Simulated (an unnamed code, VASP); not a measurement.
# NaF: VASP beside the unnamed code

```
CELL_PARAMETERS angstrom
4.01932 0.00000 0.00000
-2.00966 3.48084 0.00000
0.00000 0.00000 4.74692
ATOMIC_POSITIONS crystal
Na 0.33333 0.66667 0.93750
Na 0.66667 0.33333 0.43750
F 0.33333 0.66667 0.43750
F 0.66667 0.33333 0.93750
```

Alike in both runs: task single point; functional PBE; k mesh 6 × 6 × 4; no spin polarisation.

```csv
,VASP,unnamed code
version,VASP 6.6.1,unnamed code
potentials or method,"VASP PAW PBE potentials, release 64 (Na_pv, F)","plane waves, PAW"
plane-wave cutoff (eV),520,420
occupations,"gaussian, width 0.01 eV",fixed
valence electrons in the cell,28,32
```

```tsv
	VASP	unnamed code	unnamed code less VASP
gap on the k mesh at the Fermi level (eV)	5.30	5.32	+0.014
pressure (GPa)	-2.0	-1.8	+0.12
traceless stress, the component that is largest in VASP (GPa)	-0.19	-0.18	+0.002
```

VASP's potentials hold 28 valence electrons a cell and the unnamed code's 32, so a difference there can come from the potentials and not from the codes. The unnamed code's warnings: structure snapped to symmetry.

How long it took:

- unnamed code: 0.66 s of wall time on 2 threads of an Arm Neoverse V2, started by `dft run input.yaml --threads 2 --pin off --max-ram 2764MiB --backend cpu --events-out ev --progress --plain --runs-dir out`.

Each run was timed once on a host shared with other jobs, which can slow it. A time includes anything else that the run computed. The unnamed code was a development build.
